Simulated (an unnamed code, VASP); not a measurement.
# KAl2 in VASP and in the unnamed code

```
K Al
1.0
     0.00000    3.72703    3.72703
     3.72703    0.00000    3.72703
     3.72703    3.72703    0.00000
K Al
1 2
Direct
  0.00000 0.00000 0.00000
  0.25000 0.25000 0.25000
  0.75000 0.75000 0.75000
```

Alike in both runs: task relaxation of cell and atoms; functional PBE; k mesh 12 × 12 × 12; occupations gaussian, width 0.1 eV; no spin polarisation.

|  | VASP | unnamed code |
| --- | --- | --- |
| version | VASP 6.6.1 | unnamed code |
| potentials or method | VASP PAW PBE potentials, release 64 (K_sv, Al) | scalar-relativistic, plane waves, PAW |
| plane-wave cutoff (eV) | 600 | 420 |
| valence electrons in the cell | 15 | 15 |

|  | VASP | unnamed code | unnamed code less VASP |
| --- | --- | --- | --- |
| gap on the k mesh at the Fermi level, each at its own relaxed structure (eV) | none | none | - |
| relaxed volume (Å³/atom) | 35.37 | 35.25 | -0.124 |
| relaxed length of the cell vector where the two differ most in proportion (Å) | 5.314 | 5.308 | -0.0062 |

A gap of «none» marks a metal or a gap that the smearing closes.

Run times:

|  | VASP | unnamed code |
| --- | --- | --- |
| wall time | not given | 21 s |
| run on | 1 core | 1 thread |
| processor | Intel Xeon Platinum 8488C (Sapphire Rapids) | Arm Neoverse V1 |
| launch command | `mpirun -np 1 vasp_std > vasp.out` | `dft run input.yaml --threads 1 --pin off --max-ram 2560MiB --backend cpu --events-out ev --progress --plain --runs-dir out` |

Each time is that of a single run on a shared host, so it is rough. The unnamed code's time covers its whole relaxation, of 4 steps. The unnamed code was a development build.
